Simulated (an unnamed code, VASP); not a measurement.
**Two plane-wave programs on Te2Mo**

```
Te Mo
1.0
     3.56023    0.00000    0.00000
    -1.78012    3.08325    0.00000
     0.00000    0.00000   17.52406
Te Mo
2 1
Direct
  0.31202 0.67117 0.89262
  0.26679 0.63909 0.09895
  0.08786 0.02307 0.00842
```

Change from the starting cell: all atoms moved at random (sigma 0.15 Å a component).

Alike in both runs: task single point; functional r2SCAN; k mesh 12 × 12 × 2; occupations gaussian, width 0.05 eV; no spin polarisation.

|  | VASP | unnamed code |
| --- | --- | --- |
| version | VASP 6.6.1 | unnamed code |
| potentials or method | VASP PAW PBE potentials, release 64 (Te, Mo_sv) | scalar-relativistic, plane waves, PAW |
| plane-wave cutoff (eV) | 520 | 500 |
| valence electrons in the cell | 26 | 46 |

|  | VASP | unnamed code | unnamed code less VASP |
| --- | --- | --- | --- |
| gap on the k mesh at the Fermi level (eV) | 0.23 | 0.23 | 0.000 |
| least direct gap on the mesh (eV) | 0.61 | 0.61 | -0.001 |
| rms of the force components (eV/Å) | 3.212 | 3.221 | +0.0094 |

VASP's potentials were made for PBE, not for r2SCAN. Atom by atom the forces differ by 0.015 eV/Å (rms over components). With one functional, cell and mesh, what is left measures potentials, basis and numerics. VASP's potentials hold 26 valence electrons a cell and the unnamed code's 46, so a difference there can come from the potentials and not from the codes.

Neither program's run includes spin-orbit coupling.

How long it took:

|  | VASP | unnamed code |
| --- | --- | --- |
| wall time | not given | 29 s |
| run on | 1 core | 2 threads |
| processor | Intel Xeon 6975P-C (Granite Rapids) | Intel Xeon 6975P-C (Granite Rapids) |
| launch command | `mpirun -np 1 vasp_std > vasp.out` | `dft run input.yaml --threads 2 --pin off --max-ram 5120MiB --backend cpu --events-out ev --progress --plain --runs-dir out` |

Each time is that of a single run on a shared host, so it is rough. A time includes anything else that the run computed. The unnamed code was a development build.
